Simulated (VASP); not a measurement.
# CsLiAcO3 (R3m) in VASP: a series of runs

Runs on CsLiAcO3. Level: PBE. Tasks: single point, relaxation of shape and atoms at fixed volume.

All numbers are computed with VASP 6.6.1; they aren't measurements. Logs are shortened: lines on timing, memory, paths and dates and some standing lists are left out, and cuts for length are marked.

## 1. The cell of the first run

The structure is trigonal, space group R3m (No. 160). The conventional cell has a = 6.556 Å, b = 6.556 Å, c = 9.662 Å, α = 90.00°, β = 90.00°, γ = 120.00°. Within 3.1 Å of Ac (site symmetry 3m) lie 6 O at 2.38 to 2.64 Å and 1 Li at 2.75 Å. Cs (site symmetry 3m) has 4 Li at 3.05 to 3.79 Å and 9 O at 3.31 to 3.34 Å and 4 Ac at 3.84 to 3.86 Å within 4.0 Å. Li (site symmetry 3m) has 3 O at 1.92 Å within 2.5 Å. Within 2.5 Å of O (site symmetry m) lie 1 Li at 1.92 Å and 1 Ac at 2.38 Å.

## 2. Single point, PBE (19.98 Å³/atom)

Input file INCAR:

```
SYSTEM = CsLiAcO3
PREC = Accurate
ENCUT = 520
EDIFF = 1E-6
ISMEAR = 0
SIGMA = 0.05
LREAL = .False.
LASPH = .True.
NELM = 100
ALGO = Normal
ISIF = 2
LWAVE = .False.
LCHARG = .True.
GGA = PE
LELF = .True.
LVHAR = .True.
NBANDS = 30
```

Input file KPOINTS:

```
Automatic mesh
0
Gamma
  4 4 4
  0 0 0
```

Input file POSCAR:

```
CsLiAcO3
1.0
    3.2778619726      1.8924744923      3.2205692619
   -3.2778619726      1.8924744923      3.2205692619
    0.0000000000     -3.7849489845      3.2205692619
Ac Cs Li O
1 1 1 3
Direct
    0.5412200968      0.5412200968      0.5412200968
    0.9407611960      0.9407611960      0.9407611960
    0.2564612908      0.2564612908      0.2564612908
    0.4919410797      0.0281605972      0.4919410797
    0.4919410797      0.4919410797      0.0281605972
    0.0281605972      0.4919410797      0.4919410797
```

Potentials or basis: VASP PAW PBE potentials, release 64 (Ac, Cs_sv, Li_sv, O).

The run is started by

```sh
$ cat potpaw_PBE.64/Ac/POTCAR potpaw_PBE.64/Cs_sv/POTCAR potpaw_PBE.64/Li_sv/POTCAR potpaw_PBE.64/O/POTCAR > POTCAR
$ mpirun -np 1 vasp_std > vasp.out
```

OUTCAR:

```text
SYSTEM = CsLiAcO3
   PREC = Accurate
   ENCUT = 520
   EDIFF = 1E-6
   ISMEAR = 0
   LREAL = .False.
   LASPH = .True.
   NELM = 100
   ISIF = 2
   GGA = PE

 ion  position               nearest neighbor table
   1  0.541  0.541  0.541-   5 2.38   4 2.38   6 2.38   5 2.64   4 2.64   6 2.64   3 2.75
   2  0.941  0.941  0.941-
   3  0.256  0.256  0.256-   4 1.92   6 1.92   5 1.92   1 2.75
   4  0.492  0.028  0.492-   3 1.92   1 2.38   1 2.64
   5  0.492  0.492  0.028-   3 1.92   1 2.38   1 2.64
   6  0.028  0.492  0.492-   3 1.92   1 2.38   1 2.64

  LATTYP: Found a trigonal (rhomboedric) cell.
 ALAT       =     4.9696987017
 COS(alpha) =     0.1299359982

  Lattice vectors:

 A1 = (   3.2778619726,   1.8924744923,   3.2205692619)
 A2 = (  -3.2778619726,   1.8924744923,   3.2205692619)
 A3 = (   0.0000000000,  -3.7849489845,   3.2205692619)

Analysis of symmetry for initial positions (statically):
=====================================================================
 Subroutine PRICEL returns:
 Original cell was already a primitive cell.

 Routine SETGRP: Setting up the symmetry group for a
 trigonal (rhombohedral) supercell.

 Subroutine GETGRP returns: Found  6 space group operations
 (whereof  6 operations were pure point group operations)
 out of a pool of 12 trial point group operations.

The static configuration has the point symmetry C_3v.

Analysis of symmetry for dynamics (positions and initial velocities):
=====================================================================
 Subroutine PRICEL returns:
 Original cell was already a primitive cell.

 Routine SETGRP: Setting up the symmetry group for a
 trigonal (rhombohedral) supercell.

 Subroutine GETGRP returns: Found  6 space group operations
 (whereof  6 operations were pure point group operations)
 out of a pool of 12 trial point group operations.

The dynamic configuration has the point symmetry C_3v.

 Subroutine INISYM returns: Found  6 space group operations
 (whereof  6 operations are pure point group operations),
 and found     1 'primitive' translations

----------------------------------------------------------------------------------------

                                     Primitive cell

  volume of cell :     119.8684

[... 83 lines left out ...]
   NELM   =    100;   NELMIN=  2; NELMDL= -5     # of ELM steps
   EDIFF  = 0.1E-05   stopping-criterion for ELM
   LREAL  =      F    real-space projection
   EDIFFG = 0.1E-04   stopping-criterion for IOM
   NSW    =      0    number of steps for IOM
   IBRION =     -1    ionic relax: 0-MD 1-quasi-New 2-CG
   NFREE  =      0    steps in history (QN), initial steepest desc. (CG)
   ISIF   =      2    stress and relaxation
   ISYM   =      2    0-nonsym 1-usesym 2-fastsym
   POTIM  = 0.5000    time-step for ionic-motion
   TEBEG  =    0.0;   TEEND  =   0.0 temperature during run
   PSTRESS=    0.0 pullay stress
   NELECT =      41.0000    total number of electrons
   NUPDOWN=      -1.0000    fix difference up-down
   EMIN   =  10.00;   EMAX   =-10.00  energy-range for DOS
   EFERMI =   0.00;   METHOD = LEGACY
   ISMEAR =     0;   SIGMA  =   0.05  broadening in eV -4-tet -1-fermi 0-gaus
   EFERMI_NEDOS =   21; number of points for ismear=-14 and -15
   IALGO  =     38    algorithm
   IMIX   =      4    mixing-type and parameters
     AMIX     =   0.40;   BMIX     =  1.00
     AMIX_MAG =   1.60;   BMIX_MAG =  1.00
  volume/ion in A,a.u.               =      19.98       134.82
  Fermi-wavevector in a.u.,A,eV,Ry     =   1.144901  2.163549 17.834492  1.310798
  Thomas-Fermi vector in A             =   2.281591
   LORBIT       =      0    0 simple, 1 ext, 2 COOP (PROOUT), +10 PAW based schemes
   GGA     = PE    functional components
   LHFCALC =     F    Hartree Fock is set to
   AEXX    =    0.0000 exact exchange contribution
   IVDW    =     0    specifies the selected vdW correction
   LEPSILON=     F    determine dielectric tensor
   LRPA    =     F    only Hartree local field effects (RPA)
 non-spin polarized calculation
 Gauss-broadening in eV      SIGMA  =   0.05
  energy-cutoff  :      520.00
  volume of cell :      119.87
 maximum number of plane-waves:      3262
 NGX is ok and might be reduce to    40
   NGX = 19   NGY = 19   NGZ = 19

 number of electron      41.0000018 magnetization

 Free energy of the ion-electron system (eV)
  ---------------------------------------------------
  ext. energy  EPLUGINS =         0.00000000
  ---------------------------------------------------
  free energy    TOTEN  =       -33.50322441 eV

  energy without entropy =      -33.49578902  energy(sigma->0) =      -33.49950671

 E-fermi :   1.7992     XC(G=0):  -9.1098

 val. band max:        1.7805300749   @ k =   0.5000   0.5000   0.5000
 cond. band min:       1.8108389090   @ k =   0.2500   0.2500   0.0000
 fundamental gap:      0.0303088341
 Fermi energy:         1.7991788281

 k-point     1 :       0.0000    0.0000    0.0000
  band No.  band energies     occupation
      1     -41.7133      2.00000
      2     -30.2368      2.00000
      3     -18.5299      2.00000
      4     -13.7744      2.00000
      5     -13.7744      2.00000
      6     -13.6300      2.00000
[... 418 lines left out ...]
     29      10.0716      0.00000
     30      10.0723      0.00000

------------------------ aborting loop because EDIFF is reached ----------------------------------------

  FORCE on cell =-STRESS in cart. coord.  units (eV):
  Direction    XX          YY          ZZ          XY          YZ          ZX
  --------------------------------------------------------------------------------------
  -------------------------------------------------------------------------------------
  Total       -1.0554013     -1.0554013     -1.0204291      0.0000000     -0.0000000      0.0000000
  in kB      -14.1066404    -14.1066404    -13.6391971      0.0000000     -0.0000000      0.0000000
  external PRESSURE =     -13.9508260 kB  Pullay stress =       0.0000000 kB

 VOLUME and BASIS-vectors are now :
 -----------------------------------------------------------------------------
  energy-cutoff  :      520.00
  volume of cell :      119.87
      direct lattice vectors                 reciprocal lattice vectors
     3.277861973  1.892474492  3.220569262     0.152538455  0.088068118  0.103501371
    -3.277861973  1.892474492  3.220569262    -0.152538455  0.088068118  0.103501371
     0.000000000 -3.784948985  3.220569262     0.000000000 -0.176136236  0.103501371

 POSITION                                       TOTAL-FORCE (eV/Angst)
 -----------------------------------------------------------------------------------
      0.00000      0.00000      5.22911         0.000000     -0.000000     -0.032783
      0.00000      0.00000      9.08936         0.000000      0.000000      0.015122
      0.00000      0.00000      2.47785         0.000000     -0.000000     -0.001205
      1.52021     -0.87769      3.25935         0.008754     -0.005054      0.006289
      0.00000      1.75539      3.25935         0.000000      0.010108      0.006289
     -1.52021     -0.87769      3.25935        -0.008754     -0.005054      0.006289
 -----------------------------------------------------------------------------------
    total drift:                                0.000000     -0.000000      0.001165

  FREE ENERGIE OF THE ION-ELECTRON SYSTEM (eV)
  ---------------------------------------------------
  free  energy   TOTEN  =       -33.5032244057 eV

  energy  without entropy=      -33.4957890185  energy(sigma->0) =      -33.49950671
```

OSZICAR:

```text
N       E                     dE             d eps       ncg     rms          rms(c)
DAV:   1     0.426789926028E+03    0.42679E+03   -0.17365E+04   780   0.127E+03
DAV:   2     0.787625395403E+01   -0.41891E+03   -0.40755E+03  1072   0.328E+02
DAV:   3    -0.371939866235E+02   -0.45070E+02   -0.44692E+02  1050   0.119E+02
DAV:   4    -0.398791937006E+02   -0.26852E+01   -0.26666E+01  1408   0.271E+01
DAV:   5    -0.400633612556E+02   -0.18417E+00   -0.18399E+00  1192   0.477E+00    0.210E+01
DAV:   6    -0.336489798040E+02    0.64144E+01   -0.30038E+01   912   0.310E+01    0.154E+01
DAV:   7    -0.336382272995E+02    0.10753E-01   -0.38318E+00  1096   0.111E+01    0.858E+00
DAV:   8    -0.335270124789E+02    0.11121E+00   -0.82305E-01  1088   0.520E+00    0.123E+00
DAV:   9    -0.335001089047E+02    0.26904E-01   -0.27035E-01  1108   0.254E+00    0.422E-01
DAV:  10    -0.335022434297E+02   -0.21345E-02   -0.24021E-02  1032   0.859E-01    0.131E-01
DAV:  11    -0.335031336403E+02   -0.89021E-03   -0.21771E-03  1140   0.285E-01    0.591E-02
DAV:  12    -0.335032213642E+02   -0.87724E-04   -0.47079E-04  1184   0.105E-01    0.219E-02
DAV:  13    -0.335032232437E+02   -0.18795E-05   -0.69398E-05  1208   0.450E-02    0.785E-03
DAV:  14    -0.335032246367E+02   -0.13930E-05   -0.10219E-05   984   0.175E-02    0.351E-03
DAV:  15    -0.335032244057E+02    0.23107E-06   -0.11652E-06   848   0.658E-03
   1 F= -.33503224E+02 E0= -.33499507E+02  d E =-.743539E-02
```

stdout:

```text
POSCAR found type information on POSCAR AcCsLiO
 POSCAR found :  4 types and       6 ions
 scaLAPACK will be used
 LDA part: xc-table for (Slater+PW92), standard interpolation
 POSCAR, INCAR and KPOINTS ok, starting setup
 FFT: planning ... GRIDC
 FFT: planning ... GRID_SOFT
 FFT: planning ... GRID
 WAVECAR not read
 entering main loop
```

Wall time 27 s (1 thread of Intel Xeon 6975P-C (Granite Rapids), shared host); peak memory 0.28 GiB.

What came out:

```yaml
Free_energy: -33.5032 eV
Largest_force: 0.033 eV/Å
Band_gap_on_the_k_mesh: zero (an odd number of electrons rules out a gap without spin polarisation)
```

Forces on the atoms (eV/Å):
```
Ac   0.000  0.000 -0.033
Cs   0.000  0.000  0.015
Li   0.000  0.000 -0.001
O    0.009 -0.005  0.006
O    0.000  0.010  0.006
O   -0.009 -0.005  0.006
```

Caveat: the cutoff is under 1.25 times the usual one of these potentials, so pressure, stress and relaxed cells hold a basis-set (Pulay) error; spin-orbit coupling is left out, which moves the levels of the heavy elements; an odd number of electrons without spin polarisation forces a metal; a magnetic or distorted state may lie lower.

(Continued in part 2 of 2.)

The gap in the log of VASP goes by the Fermi energy; the results here count the filled bands.